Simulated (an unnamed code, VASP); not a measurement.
## FeS2 in VASP and in the unnamed code

```
Fe S
1.0
     4.42562    0.00000    0.00000
     0.00000    5.39653    0.00000
     0.00000    0.00000    3.37770
Fe S
2 4
Cartesian
  2.2128 2.6983 1.6888
  0.0000 0.0000 0.0000
  1.3259 4.7391 1.6888
  3.0997 0.6574 1.6888
  0.8869 2.0409 0.0000
  3.5387 3.3556 0.0000
```

Alike in both runs: task single point; functional PBE; k mesh 4 × 4 × 6; occupations gaussian, width 0.1 eV; no spin polarisation.

```csv
,VASP,unnamed code
version,VASP 6.6.1,unnamed code
potentials or method,"VASP PAW PBE potentials, release 64 (Fe_sv, S)","scalar-relativistic, plane waves, PAW"
plane-wave cutoff (eV),690,420
valence electrons in the cell,56,56
```

|  | VASP | unnamed code | unnamed code less VASP |
| --- | --- | --- | --- |
| gap on the k mesh at the Fermi level (eV) | 0.95 | 0.95 | +0.002 |
| least direct gap on the mesh (eV) | 1.21 | 1.21 | +0.003 |
| pressure (GPa) | 0.5 | 1.2 | +0.71 |
| traceless stress, the component that is largest in VASP (GPa) | -0.42 | -0.49 | -0.072 |
| rms of the force components (eV/Å) | 0.163 | 0.176 | +0.0137 |

Atom by atom the forces differ by 0.014 eV/Å (rms over components). With one functional, cell and mesh, what is left measures potentials, basis and numerics.

Cost of the runs:

|  | VASP | unnamed code |
| --- | --- | --- |
| wall time | not given | 6.5 s |
| run on | 1 core | 1 thread |
| processor | Intel Xeon Platinum 8259CL (Skylake/Cascade Lake) | Arm Neoverse V1 |
| launch command | `mpirun -np 1 vasp_std > vasp.out` | `dft run input.yaml --threads 1 --pin off --max-ram 2560MiB --backend cpu --events-out ev --progress --plain --runs-dir out` |

Each run was timed once on a host shared with other jobs, which can slow it. A time includes anything else that the run computed. The unnamed code was a development build. These times show the scale of the cost.
